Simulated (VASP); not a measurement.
A run of VASP 6.6.1 is set up as follows.

Contents of POSCAR:

```
Zr3AlN3
1.0
    3.2653714364      0.0000000000      0.0000000000
   -1.6326857182      2.8278946167      0.0000000000
    0.0000000000      0.0000000000      9.9640243913
Zr Al N
3 1 3
Direct
    0.3333333333      0.6666666667      0.7711281856
    0.3333333333      0.6666666667      0.2288718144
    0.0000000000      0.0000000000      0.5000000000
    0.0000000000      0.0000000000      0.0000000000
    0.3333333333      0.6666666667      0.0000000000
    0.6666666667      0.3333333333      0.6383047399
    0.6666666667      0.3333333333      0.3616952601
```

INCAR.step1

```
PREC = Accurate
ENCUT = 660
ISMEAR = 0
SIGMA = 0.1
LREAL = False
LASPH = True
NELM = 120
NBANDS = 36
GGA = PE
ALGO = Normal
EDIFF = 1E-5
LWAVE = True
LCHARG = False
GGA_COMPAT = False
```

INCAR.step2

```
PREC = Accurate
ENCUT = 660
EDIFF = 1E-6
ISMEAR = 0
SIGMA = 0.1
LREAL = False
LASPH = True
NELM = 120
ALGO = Normal
ISIF = 2
LWAVE = False
LCHARG = False
METAGGA = R2SCAN
LMIXTAU = True
NBANDS = 36
ISTART = 1
GGA_COMPAT = False
```

Contents of KPOINTS:

```
Automatic mesh
0
Gamma
  12 12 4
```

Potentials or basis: VASP PAW PBE potentials, release 64 (Zr_sv, Al, N).

The run is started by

```console
$ cat potpaw_PBE.64/Zr_sv/POTCAR potpaw_PBE.64/Al/POTCAR potpaw_PBE.64/N/POTCAR > POTCAR
$ cp INCAR.step1 INCAR
$ mpirun -np 1 vasp_std > vasp.out
$ cp INCAR.step2 INCAR
$ mpirun -np 1 vasp_std > vasp.out
```

Predict the band gap on the k mesh.

zero (bands 27 and 28 overlap by 0.97 eV).

What does it give for the largest force?

0.079 eV/Å.

Stress tensor (GPa, compression positive):
```
-1.73  0.00  0.00
 0.00 -1.73  0.00
 0.00  0.00 -0.64
```

Caveat: the PAW data sets were made with another functional, which shifts forces and pressure a little.

The r2SCAN single point behind this (7 atoms in its input) needed 25 min of wall time on one MPI rank of virtual AMD Turin. The host was shared, so the time is rough.
